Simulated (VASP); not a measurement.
Set up this calculation in VASP 6.6.1, as the native input.

```yaml
Task: single point
Functional: r2SCAN
Potentials_or_basis: VASP PAW PBE potentials, release 64 (Ag, Rh_pv)
Cutoff: 440 eV
k_mesh: 7 × 7 × 1
Occupations: fermi-dirac, width 0.05 eV
Spin: no spin polarisation
Dipole_correction: yes
Further_INCAR_settings: ALGO = Normal; EDIFF = 1e-06; NBANDS = 34
```

AgRh, a slab with vacuum:

```xyz
4
Lattice="2.7776 0.0000 0.0000 -1.3888 2.4055 0.0000 0.0000 0.0000 19.2129" Properties=species:S:1:pos:R:3 pbc="T T T"
Ag    0.0000    0.0000    8.4043
Ag    0.0000    0.0000   13.2129
Rh    1.3888    0.8018    6.0000
Rh    1.3888    0.8018   10.8086
```

One way to write it, as run:

POSCAR

```
AgRh
1.0
    2.7775880000      0.0000000000      0.0000000000
   -1.3887940000      2.4054617692      0.0000000000
    0.0000000000      0.0000000000     19.2129030000
Ag Rh
2 2
Direct
    0.0000000000      0.0000000000      0.4374300438
    0.0000000000      0.0000000000      0.6877098687
    0.6666670000      0.3333330000      0.3122901313
    0.6666670000      0.3333330000      0.5625699562
```

INCAR.step1

```
SYSTEM = AgRh
ALGO = Normal
DIPOL = 0.5 0.5 0.500
EDIFF = 1E-5
ENCUT = 440
GGA = PE
GGA_COMPAT = .FALSE.
IDIPOL = 3
ISMEAR = -1
LASPH = .TRUE.
LCHARG = .FALSE.
LDIPOL = .TRUE.
LREAL = .FALSE.
LWAVE = .TRUE.
NBANDS = 34
NELM = 120
NELMDL = -8
PREC = Accurate
SIGMA = 0.05
```

INCAR.step2

```
SYSTEM = AgRh
ALGO = Normal
DIPOL = 0.5 0.5 0.500
EDIFF = 1E-6
ENCUT = 440
GGA_COMPAT = .FALSE.
IDIPOL = 3
ISIF = 2
ISMEAR = -1
ISTART = 1
LASPH = .TRUE.
LCHARG = .TRUE.
LDIPOL = .TRUE.
LELF = .TRUE.
LMIXTAU = .TRUE.
LREAL = .FALSE.
LVACPOTAV = .TRUE.
LVHAR = .TRUE.
LWAVE = .FALSE.
METAGGA = R2SCAN
NBANDS = 34
NELM = 120
PREC = Accurate
SIGMA = 0.05
```

KPOINTS

```
k-points
0
G
  7 7 1
  0 0 0
```

Potentials or basis: VASP PAW PBE potentials, release 64 (Ag, Rh_pv).

Command:

```bash
$ cat potpaw_PBE.64/Ag/POTCAR potpaw_PBE.64/Rh_pv/POTCAR > POTCAR
$ cp INCAR.step1 INCAR
$ mpirun -np 1 vasp_std > vasp.out
$ cp INCAR.step2 INCAR
$ mpirun -np 1 vasp_std > vasp.out
```

Results of the run:

The largest force is 0.382 eV/Å and the band gap on the k mesh is zero (bands 26 and 27 overlap by 1.45 eV).

Caveat: the k points lie up to 0.37 Å⁻¹ apart, too coarse for converged energies and pressures of a metal; the PAW data sets were made with another functional, which shifts forces and pressure a little.

Run time: 4.3 min on 1 thread of Intel Xeon 8481C (shared host), peak memory 0.24 GiB.
